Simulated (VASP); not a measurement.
Crystal: CsI.

```
Cs I
1.0
     4.59694    0.00000    0.00000
     0.00000    4.59694    0.00000
     0.00000    0.00000    4.59694
Cs I
1 1
Cartesian
  0.0000 0.0000 0.0000
  2.2985 2.2985 2.2985
```

Base run:

- Program: VASP 6.6.1
- Functional: RPBE
- Dispersion: D3(BJ)
- Potentials or basis: VASP PAW PBE potentials, release 64 (Cs_sv, I)
- Cutoff: 500 eV
- k mesh: 6 × 6 × 6
- Occupations: fermi-dirac, width 0.05 eV
- Spin: no spin polarisation

Its results: band gap on the k mesh 4.10 eV, indirect (least direct gap 4.18 eV); pressure -6.0 GPa.

The run is repeated on the same cell with these changes: functional from RPBE to revPBE; dispersion from D3(BJ) to D4. What comes out?

Band gap on the k mesh 4.04 eV, indirect (least direct gap 4.13 eV); pressure 0.5 GPa.

Several settings changed at once, so the effect can't be laid on one alone.

Caveats: the PAW data sets were made with another functional, which shifts forces and pressure a little; spin-orbit coupling is left out, which moves the levels of the heavy elements.

A k mesh can miss the band edges.

Wall times with 2 atoms in the input: revPBE+D4 single point, 12 s; RPBE+D3(BJ) single point, 12 s. They ran on one MPI rank of Intel Xeon 6975P-C (Granite Rapids). Launch command: `mpirun -np 1 vasp_std > vasp.out`. Each time covers all that its run computed. The hosts were shared with other jobs.
